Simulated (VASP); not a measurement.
# BaTiO3 (Pm-3m) in VASP: single point with PBE

Aim: the single point of BaTiO3 with PBE.

Everything below comes from runs of VASP 6.6.1. Logs are shortened: lines on timing, memory, paths and dates and some standing lists are left out, and cuts for length are marked.

## 1. The cell of the first run

It takes space group Pm-3m (No. 221, cubic). Conventional cell: a = 4.019 Å, b = 4.019 Å, c = 4.019 Å, α = 90.00°, β = 90.00°, γ = 90.00°. Within 3.7 Å of Ba (site symmetry m-3m) lie 12 O at 2.84 Å and 8 Ti at 3.48 Å. Ti (site symmetry m-3m) has 6 O at 2.01 Å within 2.7 Å. O (site symmetry 4/mmm) has 2 Ti at 2.01 Å within 2.7 Å.

## 2. Single point, PBE

Input file INCAR:

```
SYSTEM = BaTiO3
PREC     = Accurate       ! precision mode
ENCUT    = 600            ! plane-wave cutoff, eV
EDIFF    = 1E-6           ! SCF threshold, eV
ISMEAR   = 0              ! smearing method
SIGMA    = 0.02           ! smearing width, eV
LREAL    = .False.        ! projectors in reciprocal space
LASPH    = .True.         ! aspherical terms in the spheres
NELM     = 120            ! most SCF steps
ALGO     = Normal         ! electronic algorithm
ISIF     = 2              ! what is computed and relaxed
LWAVE    = .False.        ! write WAVECAR
LCHARG   = .False.        ! write CHGCAR
GGA      = PE             ! functional
NBANDS   = 28             ! bands
GGA_COMPAT= .False.
```

Input file KPOINTS:

```
regular mesh
0
Gamma
  8 8 8
  0 0 0
```

Input file POSCAR:

```
BaTiO3
1.0
    4.0194532088      0.0000000000      0.0000000000
    0.0000000000      4.0194532088      0.0000000000
    0.0000000000      0.0000000000      4.0194532088
Ba Ti O
1 1 3
Direct
    0.0000000000      0.0000000000      0.0000000000
    0.5000000000      0.5000000000      0.5000000000
    0.5000000000      0.5000000000      0.0000000000
    0.0000000000      0.5000000000      0.5000000000
    0.5000000000      0.0000000000      0.5000000000
```

Potentials or basis: VASP PAW PBE potentials, release 64 (Ba_sv, Ti_sv, O).

Launch:

```
cat potpaw_PBE.64/Ba_sv/POTCAR potpaw_PBE.64/Ti_sv/POTCAR potpaw_PBE.64/O/POTCAR > POTCAR
mpirun -np 1 vasp_std > vasp.out
```

OUTCAR:

```text
SYSTEM = BaTiO3
   PREC = Accurate
   ENCUT = 600
   EDIFF = 1E-6
   ISMEAR = 0
   LREAL = .False.
   LASPH = .True.
   NELM = 120
   ISIF = 2
   GGA = PE

 ion  position               nearest neighbor table
   1  0.000  0.000  0.000-   3 2.84   4 2.84   5 2.84   4 2.84   5 2.84   3 2.84   4 2.84   4 2.84
                             3 2.84   5 2.84   5 2.84   3 2.84   2 3.48   2 3.48   2 3.48   2 3.48
   2  0.500  0.500  0.500-   3 2.01   4 2.01   5 2.01   3 2.01   5 2.01   4 2.01   1 3.48   1 3.48
                             1 3.48   1 3.48   1 3.48   1 3.48   1 3.48   1 3.48
   3  0.500  0.500  0.000-   2 2.01   2 2.01   1 2.84   1 2.84   1 2.84   1 2.84
   4  0.000  0.500  0.500-   2 2.01   2 2.01   1 2.84   1 2.84   1 2.84   1 2.84
   5  0.500  0.000  0.500-   2 2.01   2 2.01   1 2.84   1 2.84   1 2.84   1 2.84

  LATTYP: Found a simple cubic cell.
 ALAT       =     4.0194532088

  Lattice vectors:

 A1 = (   4.0194532088,   0.0000000000,   0.0000000000)
 A2 = (   0.0000000000,   4.0194532088,   0.0000000000)
 A3 = (   0.0000000000,   0.0000000000,   4.0194532088)

Analysis of symmetry for initial positions (statically):
=====================================================================
 Subroutine PRICEL returns:
 Original cell was already a primitive cell.

 Routine SETGRP: Setting up the symmetry group for a
 simple cubic supercell.

 Subroutine GETGRP returns: Found 48 space group operations
 (whereof 48 operations were pure point group operations)
 out of a pool of 48 trial point group operations.

The static configuration has the point symmetry O_h .

Analysis of symmetry for dynamics (positions and initial velocities):
=====================================================================
 Subroutine PRICEL returns:
 Original cell was already a primitive cell.

 Routine SETGRP: Setting up the symmetry group for a
 simple cubic supercell.

 Subroutine GETGRP returns: Found 48 space group operations
 (whereof 48 operations were pure point group operations)
 out of a pool of 48 trial point group operations.

The dynamic configuration has the point symmetry O_h .

 Subroutine INISYM returns: Found 48 space group operations
 (whereof 48 operations are pure point group operations),
 and found     1 'primitive' translations

----------------------------------------------------------------------------------------

                                     Primitive cell

  volume of cell :      64.9383

  direct lattice vectors                    reciprocal lattice vectors
     4.019453209  0.000000000  0.000000000     0.248790059  0.000000000  0.000000000
     0.000000000  4.019453209  0.000000000     0.000000000  0.248790059  0.000000000
     0.000000000  0.000000000  4.019453209     0.000000000  0.000000000  0.248790059

  length of vectors
     4.019453209  4.019453209  4.019453209     0.248790059  0.248790059  0.248790059

  position of ions in fractional coordinates (direct lattice)
     0.000000000  0.000000000  0.000000000
     0.500000000  0.500000000  0.500000000
     0.500000000  0.500000000  0.000000000
     0.000000000  0.500000000  0.500000000
     0.500000000  0.000000000  0.500000000

  ion indices of the primitive-cell ions
   primitive index   ion index
                 1           1
                 2           2
                 3           3
                 4           4
                 5           5

----------------------------------------------------------------------------------------

 KPOINTS: regular mesh

Automatic generation of k-mesh.
 Grid dimensions read from file:
 generate k-points for:    8    8    8

 Generating k-lattice:

  Cartesian coordinates                     Fractional coordinates (reciprocal lattice)
     0.031098757  0.000000000  0.000000000     0.125000000  0.000000000  0.000000000
     0.000000000  0.031098757  0.000000000     0.000000000  0.125000000  0.000000000
     0.000000000  0.000000000  0.031098757     0.000000000  0.000000000  0.125000000

  Length of vectors
     0.031098757  0.031098757  0.031098757

  Shift w.r.t. Gamma in fractional coordinates (k-lattice)
     0.000000000  0.000000000  0.000000000

 Subroutine IBZKPT returns following result:
 ===========================================

 Found     35 irreducible k-points:

 Following reciprocal coordinates:
            Coordinates               Weight
  0.000000  0.000000  0.000000      1.000000
  0.125000  0.000000  0.000000      6.000000
  0.250000  0.000000  0.000000      6.000000
  0.375000  0.000000  0.000000      6.000000
  0.500000  0.000000  0.000000      3.000000
  0.125000  0.125000  0.000000     12.000000
[... 16 lines left out ...]
  0.375000  0.375000  0.125000     24.000000
  0.500000  0.375000  0.125000     24.000000
 [... further k-points ...]
   k-points           NKPTS =     35   k-points in BZ     NKDIM =     35   number of bands    NBANDS=     28
   number of dos      NEDOS =    301   number of ions     NIONS =      5
   total plane-waves  NPLWV =  32768
   dimension x,y,z NGX =    32 NGY =   32 NGZ =   32
   dimension x,y,z NGXF=    64 NGYF=   64 NGZF=   64
   ions per type =               1   1   3
   NGX,Y,Z   is equivalent  to a cutoff of  13.24, 13.24, 13.24 a.u.
   NGXF,Y,Z  is equivalent  to a cutoff of  26.47, 26.47, 26.47 a.u.
 SYSTEM =  BaTiO3
   PREC   = accura    normal or accurate (medium, high low for compatibility)
   ISTART =      0    job   : 0-new  1-cont  2-samecut
   ICHARG =      2    charge: 1-file 2-atom 10-const
   ISPIN  =      1    spin polarized calculation?
   LNONCOLLINEAR =      F non collinear calculations
   LSORBIT =      F    spin-orbit coupling
   LASPH  =      T    aspherical Exc in radial PAW
   ENCUT  =  600.0 eV  44.10 Ry    6.64 a.u.   8.03  8.03  8.03*2*pi/ulx,y,z
   NELM   =    120;   NELMIN=  2; NELMDL= -5     # of ELM steps
   EDIFF  = 0.1E-05   stopping-criterion for ELM
   LREAL  =      F    real-space projection
   EDIFFG = 0.1E-04   stopping-criterion for IOM
   NSW    =      0    number of steps for IOM
   IBRION =     -1    ionic relax: 0-MD 1-quasi-New 2-CG
   NFREE  =      0    steps in history (QN), initial steepest desc. (CG)
   ISIF   =      2    stress and relaxation
   ISYM   =      2    0-nonsym 1-usesym 2-fastsym
   POTIM  = 0.5000    time-step for ionic-motion
   TEBEG  =    0.0;   TEEND  =   0.0 temperature during run
   PSTRESS=    0.0 pullay stress
   NELECT =      40.0000    total number of electrons
   NUPDOWN=      -1.0000    fix difference up-down
   EMIN   =  10.00;   EMAX   =-10.00  energy-range for DOS
   EFERMI =   0.00;   METHOD = LEGACY
   ISMEAR =     0;   SIGMA  =   0.02  broadening in eV -4-tet -1-fermi 0-gaus
   EFERMI_NEDOS =   21; number of points for ismear=-14 and -15
   IALGO  =     38    algorithm
   IMIX   =      4    mixing-type and parameters
     AMIX     =   0.40;   BMIX     =  1.00
     AMIX_MAG =   1.60;   BMIX_MAG =  1.00
  volume/ion in A,a.u.               =      12.99        87.65
  Fermi-wavevector in a.u.,A,eV,Ry     =   1.392925  2.632247 26.398583  1.940241
  Thomas-Fermi vector in A             =   2.516621
   LORBIT       =      0    0 simple, 1 ext, 2 COOP (PROOUT), +10 PAW based schemes
   GGA     = PE    functional components
   LHFCALC =     F    Hartree Fock is set to
   AEXX    =    0.0000 exact exchange contribution
   IVDW    =     0    specifies the selected vdW correction
   LEPSILON=     F    determine dielectric tensor
   LRPA    =     F    only Hartree local field effects (RPA)
 non-spin polarized calculation
 Gauss-broadening in eV      SIGMA  =   0.02
  energy-cutoff  :      600.00
  volume of cell :       64.94
 maximum number of plane-waves:      2216
   NGX = 17   NGY = 17   NGZ = 17

 number of electron      40.0000005 magnetization

 Free energy of the ion-electron system (eV)
  ---------------------------------------------------
  ext. energy  EPLUGINS =         0.00000000
  ---------------------------------------------------
  free energy    TOTEN  =       -39.98849550 eV

  energy without entropy =      -39.98849550  energy(sigma->0) =      -39.98849550

 E-fermi :   3.9795     XC(G=0): -11.1931

 val. band max:        3.7350273695   @ k =   0.5000   0.5000   0.5000
 cond. band min:       5.4552428930   @ k =   0.0000   0.0000   0.0000
 fundamental gap:      1.7202155235
 Fermi energy:         3.9794678990

 k-point     1 :       0.0000    0.0000    0.0000
  band No.  band energies     occupation
      1     -52.9558      2.00000
      2     -29.1603      2.00000
      3     -29.1603      2.00000
      4     -29.1603      2.00000
      5     -21.1069      2.00000
      6     -13.1290      2.00000
[... 20 lines left out ...]
     27       8.7726      0.00000
     28      10.9822      0.00000

 k-point     2 :       0.1250    0.0000    0.0000
  band No.  band energies     occupation
      1     -52.9557      2.00000
      2     -29.1675      2.00000
      3     -29.1600      2.00000
      4     -29.1600      2.00000
      5     -21.0909      2.00000
      6     -13.1345      2.00000
[... 20 lines left out ...]
     27       9.0759      0.00000
     28      11.3547      0.00000

 k-point     3 :       0.2500    0.0000    0.0000
  band No.  band energies     occupation
      1     -52.9553      2.00000
      2     -29.1848      2.00000
      3     -29.1594      2.00000
      4     -29.1594      2.00000
      5     -21.0519      2.00000
      6     -13.1912      2.00000
[... 20 lines left out ...]
     27       9.8736      0.00000
     28      12.0458      0.00000

 k-point     4 :       0.3750    0.0000    0.0000
  band No.  band energies     occupation
      1     -52.9550      2.00000
      2     -29.2021      2.00000
      3     -29.1587      2.00000
      4     -29.1587      2.00000
      5     -21.0121      2.00000
      6     -13.2877      2.00000
[... 578 lines left out ...]
     27      12.0174      0.00000
     28      12.1701      0.00000

 k-point    23 :       0.3750    0.3750    0.1250
  band No.  band energies     occupation
      1     -52.9541      2.00000
      2     -29.1994      2.00000
      3     -29.1991      2.00000
      4     -29.1642      2.00000
      5     -20.9357      2.00000
      6     -12.8535      2.00000
[... 20 lines left out ...]
     27      11.9215      0.00000
     28      12.5413      0.00000

 k-point    24 :       0.5000    0.3750    0.1250
  band No.  band energies     occupation
      1     -52.9539      2.00000
      2     -29.2062      2.00000
      3     -29.1988      2.00000
      4     -29.1639      2.00000
      5     -20.9244      2.00000
      6     -12.7982      2.00000
[... 20 lines left out ...]
     27      11.8656      0.00000
     28      12.6595      0.00000

 [... further k-points ...]

------------------------ aborting loop because EDIFF is reached ----------------------------------------

  FORCE on cell =-STRESS in cart. coord.  units (eV):
  Direction    XX          YY          ZZ          XY          YZ          ZX
  --------------------------------------------------------------------------------------
  -------------------------------------------------------------------------------------
  Total        0.6182957      0.6182957      0.6182957     -0.0000000     -0.0000000      0.0000000
  in kB       15.2547784     15.2547784     15.2547784     -0.0000000     -0.0000000      0.0000000
  external PRESSURE =      15.2547784 kB  Pullay stress =       0.0000000 kB

 VOLUME and BASIS-vectors are now :
 -----------------------------------------------------------------------------
  energy-cutoff  :      600.00
  volume of cell :       64.94
      direct lattice vectors                 reciprocal lattice vectors
     4.019453209  0.000000000  0.000000000     0.248790059  0.000000000  0.000000000
     0.000000000  4.019453209  0.000000000     0.000000000  0.248790059  0.000000000
     0.000000000  0.000000000  4.019453209     0.000000000  0.000000000  0.248790059

 POSITION                                       TOTAL-FORCE (eV/Angst)
 -----------------------------------------------------------------------------------
      0.00000      0.00000      0.00000         0.000000      0.000000      0.000000
      2.00973      2.00973      2.00973         0.000000      0.000000      0.000000
      2.00973      2.00973      0.00000         0.000000      0.000000      0.000000
      0.00000      2.00973      2.00973         0.000000      0.000000      0.000000
      2.00973      0.00000      2.00973         0.000000      0.000000      0.000000
 -----------------------------------------------------------------------------------
    total drift:                                0.000000     -0.000000     -0.000000

  FREE ENERGIE OF THE ION-ELECTRON SYSTEM (eV)
  ---------------------------------------------------
  free  energy   TOTEN  =       -39.9884955020 eV

  energy  without entropy=      -39.9884955020  energy(sigma->0) =      -39.98849550
```

It took 84 s on 1 thread of Intel Xeon 8481C, shared host; peak memory 0.23 GiB.

What came out:

| Item | Value |
| --- | --- |
| Free energy | -39.9885 eV |
| Pressure | 1.5 GPa |
| Band gap on the k mesh | 1.72 eV (least direct gap 1.88 eV) |

Caveat: spin-orbit coupling is left out, which moves the levels of the heavy elements. A k mesh can miss the band edges.
